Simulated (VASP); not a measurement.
# CrCuO2 (R-3m) in VASP: further runs

Runs on CrCuO2. Level: PBE. Tasks: single point.

Program: VASP 6.6.1. These are calculated values, not measurements. Logs are shortened: lines on timing, memory, paths and dates and some standing lists are left out, and cuts for length are marked.

### 1 The cell of the first run

Symmetry: R-3m, No. 166, trigonal system. Conventional cell: a = 2.677 Å, b = 2.677 Å, c = 18.319 Å, α = 90.00°, β = 90.00°, γ = 120.00°. Within 2.7 Å of Cr (site symmetry -3m) lie 6 O at 1.95 Å and 6 Cr at 2.68 Å. Within 2.5 Å of Cu (site symmetry -3m) lie 2 O at 1.87 Å. O (site symmetry 3m) has 1 Cu at 1.87 Å and 3 Cr at 1.95 Å within 2.5 Å.

### 2 Single point, PBE (9.47 Å³/atom)

The input, INCAR:

```
PREC = Accurate
ENCUT = 600
EDIFF = 1E-6
ISMEAR = 0
SIGMA = 0.05
LREAL = False
LASPH = True
NELM = 120
ALGO = Normal
ISIF = 2
LWAVE = False
LCHARG = False
GGA = PE
NBANDS = 26
GGA_COMPAT = False
```

The input, KPOINTS:

```
regular mesh
0
Gamma
  14 14 14
```

The input, POSCAR:

```
CrCuO2
1.0
    1.3384417522      0.7727497059      6.1062745000
   -1.3384417522      0.7727497059      6.1062745000
    0.0000000000     -1.5454994119      6.1062745000
Cr Cu O
1 1 2
Direct
    0.5000000000      0.5000000000      0.5000000000
    0.0000000000      0.0000000000      0.0000000000
    0.1019991550      0.1019991550      0.1019991550
    0.8980008450      0.8980008450      0.8980008450
```

Potentials or basis: VASP PAW PBE potentials, release 64 (Cr_pv, Cu, O).

Launch:

```sh
$ cat potpaw_PBE.64/Cr_pv/POTCAR potpaw_PBE.64/Cu/POTCAR potpaw_PBE.64/O/POTCAR > POTCAR
$ mpirun -np 1 vasp_std > vasp.out
```

OUTCAR:

```text
PREC = Accurate
   ENCUT = 600
   EDIFF = 1E-6
   ISMEAR = 0
   LREAL = False
   LASPH = True
   NELM = 120
   ISIF = 2
   GGA = PE

 ion  position               nearest neighbor table
   1  0.500  0.500  0.500-   3 1.95   4 1.95   3 1.95   3 1.95   4 1.95   4 1.95
   2  0.000  0.000  0.000-   3 1.87   4 1.87
   3  0.102  0.102  0.102-   2 1.87   1 1.95   1 1.95   1 1.95
   4  0.898  0.898  0.898-   2 1.87   1 1.95   1 1.95   1 1.95

  LATTYP: Found a trigonal (rhomboedric) cell.
 ALAT       =     6.2988218503
 COS(alpha) =     0.9096953120

  Lattice vectors:

 A1 = (   1.3384417522,   0.7727497059,   6.1062745000)
 A2 = (  -1.3384417522,   0.7727497059,   6.1062745000)
 A3 = (   0.0000000000,  -1.5454994119,   6.1062745000)

Analysis of symmetry for initial positions (statically):
=====================================================================
 Subroutine PRICEL returns:
 Original cell was already a primitive cell.

 Routine SETGRP: Setting up the symmetry group for a
 trigonal (rhombohedral) supercell.

 Subroutine GETGRP returns: Found 12 space group operations
 (whereof 12 operations were pure point group operations)
 out of a pool of 12 trial point group operations.

The static configuration has the point symmetry D_3d.

Analysis of symmetry for dynamics (positions and initial velocities):
=====================================================================
 Subroutine PRICEL returns:
 Original cell was already a primitive cell.

 Routine SETGRP: Setting up the symmetry group for a
 trigonal (rhombohedral) supercell.

 Subroutine GETGRP returns: Found 12 space group operations
 (whereof 12 operations were pure point group operations)
 out of a pool of 12 trial point group operations.

The dynamic configuration has the point symmetry D_3d.

 Subroutine INISYM returns: Found 12 space group operations
 (whereof 12 operations are pure point group operations),
 and found     1 'primitive' translations

----------------------------------------------------------------------------------------

                                     Primitive cell

  volume of cell :      37.8936

  direct lattice vectors                    reciprocal lattice vectors
     1.338441752  0.772749706  6.106274500     0.373568741  0.215680013  0.054588658
    -1.338441752  0.772749706  6.106274500    -0.373568741  0.215680013  0.054588658
     0.000000000 -1.545499412  6.106274500     0.000000000 -0.431360026  0.054588658

[... 86 lines left out ...]
   NELM   =    120;   NELMIN=  2; NELMDL= -5     # of ELM steps
   EDIFF  = 0.1E-05   stopping-criterion for ELM
   LREAL  =      F    real-space projection
   EDIFFG = 0.1E-04   stopping-criterion for IOM
   NSW    =      0    number of steps for IOM
   IBRION =     -1    ionic relax: 0-MD 1-quasi-New 2-CG
   NFREE  =      0    steps in history (QN), initial steepest desc. (CG)
   ISIF   =      2    stress and relaxation
   ISYM   =      2    0-nonsym 1-usesym 2-fastsym
   POTIM  = 0.5000    time-step for ionic-motion
   TEBEG  =    0.0;   TEEND  =   0.0 temperature during run
   PSTRESS=    0.0 pullay stress
   NELECT =      35.0000    total number of electrons
   NUPDOWN=      -1.0000    fix difference up-down
   EMIN   =  10.00;   EMAX   =-10.00  energy-range for DOS
   EFERMI =   0.00;   METHOD = LEGACY
   ISMEAR =     0;   SIGMA  =   0.05  broadening in eV -4-tet -1-fermi 0-gaus
   EFERMI_NEDOS =   21; number of points for ismear=-14 and -15
   IALGO  =     38    algorithm
   IMIX   =      4    mixing-type and parameters
     AMIX     =   0.40;   BMIX     =  1.00
     AMIX_MAG =   1.60;   BMIX_MAG =  1.00
  volume/ion in A,a.u.               =       9.47        63.93
  Fermi-wavevector in a.u.,A,eV,Ry     =   1.594320  3.012828 34.584062  2.541857
  Thomas-Fermi vector in A             =   2.692413
   LORBIT       =      0    0 simple, 1 ext, 2 COOP (PROOUT), +10 PAW based schemes
   GGA     = PE    functional components
   LHFCALC =     F    Hartree Fock is set to
   AEXX    =    0.0000 exact exchange contribution
   IVDW    =     0    specifies the selected vdW correction
   LEPSILON=     F    determine dielectric tensor
   LRPA    =     F    only Hartree local field effects (RPA)
 non-spin polarized calculation
 Gauss-broadening in eV      SIGMA  =   0.05
  energy-cutoff  :      600.00
  volume of cell :       37.89
 maximum number of plane-waves:      1296
   NGX = 25   NGY = 25   NGZ = 25

 number of electron      35.0000007 magnetization

 Free energy of the ion-electron system (eV)
  ---------------------------------------------------
  ext. energy  EPLUGINS =         0.00000000
  ---------------------------------------------------
  free energy    TOTEN  =       -27.93552924 eV

  energy without entropy =      -27.93183364  energy(sigma->0) =      -27.93368144

 E-fermi :   7.8669     XC(G=0): -12.5492

 val. band max:        7.8643075834   @ k =  -0.1429   0.0714   0.0000
 cond. band min:       7.8694998794   @ k =  -0.2143   0.4286   0.0714
 fundamental gap:      0.0051922960
 Fermi energy:         7.8669155185

 k-point     1 :       0.0000    0.0000    0.0000
  band No.  band energies     occupation
      1     -36.1108      2.00000
      2     -35.9787      2.00000
      3     -35.9787      2.00000
      4     -13.2719      2.00000
      5     -12.0489      2.00000
      6      -1.4429      2.00000
[... 685 lines left out ...]
     25      18.2403      0.00000
     26      21.1474      0.00000

 [... further k-points ...]

------------------------ aborting loop because EDIFF is reached ----------------------------------------

  FORCE on cell =-STRESS in cart. coord.  units (eV):
  Direction    XX          YY          ZZ          XY          YZ          ZX
  --------------------------------------------------------------------------------------
  -------------------------------------------------------------------------------------
  Total        1.8885742      1.8885742      2.0233963      0.0000000     -0.0000000      0.0000000
  in kB       79.8507032     79.8507032     85.5511086      0.0000000     -0.0000000      0.0000000
  external PRESSURE =      81.7508383 kB  Pullay stress =       0.0000000 kB

 VOLUME and BASIS-vectors are now :
 -----------------------------------------------------------------------------
  energy-cutoff  :      600.00
  volume of cell :       37.89
      direct lattice vectors                 reciprocal lattice vectors
     1.338441752  0.772749706  6.106274500     0.373568741  0.215680013  0.054588658
    -1.338441752  0.772749706  6.106274500    -0.373568741  0.215680013  0.054588658
     0.000000000 -1.545499412  6.106274500     0.000000000 -0.431360026  0.054588658

 POSITION                                       TOTAL-FORCE (eV/Angst)
 -----------------------------------------------------------------------------------
      0.00000     -0.00000      9.15941         0.000000      0.000000      0.000000
      0.00000      0.00000      0.00000        -0.000000      0.000000     -0.000000
      0.00000     -0.00000      1.86850        -0.000000      0.000000     -0.006245
      0.00000     -0.00000     16.45032        -0.000000     -0.000000      0.006245
 -----------------------------------------------------------------------------------
    total drift:                               -0.000000     -0.000000      0.000000

  FREE ENERGIE OF THE ION-ELECTRON SYSTEM (eV)
  ---------------------------------------------------
  free  energy   TOTEN  =       -27.9355292397 eV

  energy  without entropy=      -27.9318336391  energy(sigma->0) =      -27.93368144
```

OSZICAR:

```text
N       E                     dE             d eps       ncg     rms          rms(c)
DAV:   1     0.370404354542E+03    0.37040E+03   -0.20271E+04 16224   0.210E+03
DAV:   2     0.723433728628E+00   -0.36968E+03   -0.34500E+03 15448   0.462E+02
DAV:   3    -0.338288434952E+02   -0.34552E+02   -0.33333E+02 18156   0.151E+02
DAV:   4    -0.348699374219E+02   -0.10411E+01   -0.10351E+01 18040   0.268E+01
DAV:   5    -0.349116595554E+02   -0.41722E-01   -0.41478E-01 21112   0.519E+00    0.263E+01
DAV:   6    -0.307139748758E+02    0.41977E+01   -0.41592E+01 23336   0.115E+02    0.149E+01
DAV:   7    -0.284438569186E+02    0.22701E+01   -0.16777E+01 20258   0.825E+01    0.933E+00
DAV:   8    -0.280974096260E+02    0.34645E+00   -0.37798E+00 22738   0.288E+01    0.544E+00
DAV:   9    -0.279381739099E+02    0.15924E+00   -0.55473E-01 21552   0.179E+01    0.862E-01
DAV:  10    -0.279353337025E+02    0.28402E-02   -0.67325E-02 17746   0.303E+00    0.486E-01
DAV:  11    -0.279355917331E+02   -0.25803E-03   -0.36423E-03 19374   0.555E-01    0.109E-01
DAV:  12    -0.279355466349E+02    0.45098E-04   -0.49759E-04 17060   0.207E-01    0.456E-02
DAV:  13    -0.279355315307E+02    0.15104E-04   -0.35379E-05 22844   0.110E-01    0.105E-02
DAV:  14    -0.279355296722E+02    0.18585E-05   -0.82220E-06 21498   0.361E-02    0.546E-03
DAV:  15    -0.279355292397E+02    0.43250E-06   -0.76577E-07  8528   0.126E-02
   1 F= -.27935529E+02 E0= -.27933681E+02  d E =-.369560E-02
```

Wall time 23 min (1 thread of Oxide Virtual Turin-like, shared host); peak memory 0.57 GiB.

Results:

| Quantity | Value |
| --- | --- |
| Free energy | -27.9355 eV |
| Pressure | 8.2 GPa |
| Largest force | 0.006 eV/Å |
| Band gap on the k mesh | zero (an odd number of electrons rules out a gap without spin polarisation) |

Forces in eV/Å, atoms in the order of the input:
```
Cr   0.000  0.000  0.000
Cu   0.000  0.000  0.000
O    0.000  0.000 -0.006
O    0.000  0.000  0.006
```

Stress tensor (GPa, compression positive):
```
7.99 0.00 0.00
0.00 7.99 0.00
0.00 0.00 8.56
```

Levels at points of the mesh, in eV from the Fermi level:
```tsv
k point	band 15	band 16	band 17	band 18	band 19	band 20
(0.00, 0.00, 0.00)	-2.27	-2.27	-1.62	-0.60	-0.60	2.21
(0.50, 0.00, 0.00)	-1.87	-1.83	-0.90	0.75	1.01	2.18
(0.50, 0.50, 0.00)	-2.05	-1.83	-0.72	0.75	1.25	2.17
(0.50, 0.50, 0.50)	-1.54	-1.54	-0.63	-0.63	-0.53	2.34
```

Caveat: the cell stands under pressure; an odd number of electrons without spin polarisation forces a metal; a magnetic or distorted state may lie lower; the run has no spin polarisation; semilocal functionals often make such compounds metallic where correlation or magnetic order opens a gap, which also shifts bond lengths. With open d or f shells a metallic result of PBE can be an artefact of self-interaction; +U or a hybrid may open a gap.

### 3 Single point, PBE (9.67 Å³/atom)

This run uses another cell than the first one, of 9.67 Å³/atom.

The input, INCAR:

```
SYSTEM = CrCuO2
ALGO = Normal
EDIFF = 1E-6
ENCUT = 600
GGA = PE
GGA_COMPAT = .False.
ISIF = 2
ISMEAR = 0
LASPH = .True.
LCHARG = .True.
LELF = .True.
LREAL = .False.
LVHAR = .True.
LWAVE = .False.
NBANDS = 26
NELM = 120
PREC = Accurate
SIGMA = 0.05
```

The input, KPOINTS:

```
k-points
0
Gamma
  14 14 14
  0 0 0
```

The input, POSCAR:

```
CrCuO2
1.0
    1.3508548897      0.7799164342      6.1194546344
   -1.3508548897      0.7799164342      6.1194546344
    0.0000000000     -1.5598328684      6.1194546344
Cr Cu O
1 1 2
Direct
    0.5000000000      0.5000000000      0.5000000000
    0.0000000000      0.0000000000      0.0000000000
    0.1023814869      0.1023814869      0.1023814869
    0.8976185131      0.8976185131      0.8976185131
```

Potentials or basis: VASP PAW PBE potentials, release 64 (Cr_pv, Cu, O).

Launch:

```sh
$ cat potpaw_PBE.64/Cr_pv/POTCAR potpaw_PBE.64/Cu/POTCAR potpaw_PBE.64/O/POTCAR > POTCAR
$ mpirun -np 1 vasp_std > vasp.out
```

Wall time 35 min (1 thread of Oxide Virtual Turin-like, shared host); peak memory 0.58 GiB.

It converged, with:

* Free energy: -27.9670 eV
* Pressure: 4.2 GPa
* Largest force: 0.004 eV/Å
* Band gap on the k mesh: zero (an odd number of electrons rules out a gap without spin polarisation)

Forces in eV/Å, atoms in the order of the input:
```
Cr   0.000  0.000  0.000
Cu   0.000  0.000  0.000
O    0.000  0.000 -0.004
O    0.000  0.000  0.004
```

Stress tensor (GPa, compression positive):
```
3.99 0.00 0.00
0.00 3.99 0.00
0.00 0.00 4.52
```

Levels at points of the mesh, in eV from the Fermi level:
| k point | band 13 | band 14 | band 15 | band 16 | band 17 | band 18 | band 19 | band 20 | band 21 | band 22 |
| --- | --- | --- | --- | --- | --- | --- | --- | --- | --- | --- |
| (0.00, 0.00, 0.00) | -2.72 | -2.72 | -2.23 | -2.23 | -1.53 | -0.59 | -0.59 | 2.12 | 2.46 | 2.46 |
| (0.50, 0.00, 0.00) | -2.53 | -1.87 | -1.80 | -1.77 | -0.91 | 0.69 | 0.98 | 2.16 | 2.65 | 3.16 |
| (0.50, 0.50, 0.00) | -3.08 | -2.28 | -1.98 | -1.80 | -0.70 | 0.69 | 1.17 | 2.19 | 2.81 | 2.82 |
| (0.50, 0.50, 0.50) | -2.78 | -2.78 | -1.54 | -1.54 | -0.62 | -0.62 | -0.44 | 2.32 | 2.32 | 2.39 |

Caveat: the cell stands under pressure; an odd number of electrons without spin polarisation forces a metal; a magnetic or distorted state may lie lower; the run has no spin polarisation; semilocal functionals often make such compounds metallic where correlation or magnetic order opens a gap, which also shifts bond lengths.

### 4 Single point, PBE (10.07 Å³/atom)

This run uses another cell than the first one, of 10.07 Å³/atom.

The input, INCAR:

```
SYSTEM = CrCuO2
PREC = Accurate
ENCUT = 600
EDIFF = 1E-6
ISMEAR = 0
SIGMA = 0.05
LREAL = .False.
LASPH = .True.
NELM = 120
ALGO = Normal
ISIF = 2
LWAVE = .False.
LCHARG = .False.
GGA = PE
NBANDS = 26
GGA_COMPAT = .False.
```

The input, KPOINTS:

```
regular mesh
0
Gamma
  14 14 14
  0 0 0
```

The input, POSCAR:

```
CrCuO2
1.0
    1.3753098495      0.7940355119      6.1447342827
   -1.3753098495      0.7940355119      6.1447342827
    0.0000000000     -1.5880710237      6.1447342827
Cr Cu O
1 1 2
Direct
    0.5000000000      0.5000000000      0.5000000000
    0.0000000000      0.0000000000      0.0000000000
    0.1031472821      0.1031472821      0.1031472821
    0.8968527179      0.8968527179      0.8968527179
```

Launch:

```sh
$ cat potpaw_PBE.64/Cr_pv/POTCAR potpaw_PBE.64/Cu/POTCAR potpaw_PBE.64/O/POTCAR > POTCAR
$ mpirun -np 1 vasp_std > vasp.out
```

Wall time 35 min (1 thread of Oxide Virtual Turin-like, shared host); peak memory 0.65 GiB.

Results (log left out):

```
Free energy            : -27.9759 eV
Pressure               : -2.7 GPa
Band gap on the k mesh : zero (an odd number of electrons rules out a gap without spin polarisation)
```

Stress tensor (GPa, compression positive):
```
-2.78  0.00  0.00
 0.00 -2.78  0.00
 0.00  0.00 -2.46
```

Levels at points of the mesh, in eV from the Fermi level:
```
           k point  band 15  band 16  band 17  band 18  band 19  band 20
(0.00, 0.00, 0.00)    -2.16    -2.16    -1.35    -0.58    -0.58     1.96
(0.50, 0.00, 0.00)    -1.76    -1.59    -0.93     0.58     0.90     2.13
(0.50, 0.50, 0.00)    -1.85    -1.76    -0.67     0.58     1.03     2.22
(0.50, 0.50, 0.50)    -1.53    -1.53    -0.61    -0.61    -0.29     2.27
```

Caveat: an odd number of electrons without spin polarisation forces a metal; a magnetic or distorted state may lie lower; the run has no spin polarisation; semilocal functionals often make such compounds metallic where correlation or magnetic order opens a gap, which also shifts bond lengths.

[end of part 1 of 2]
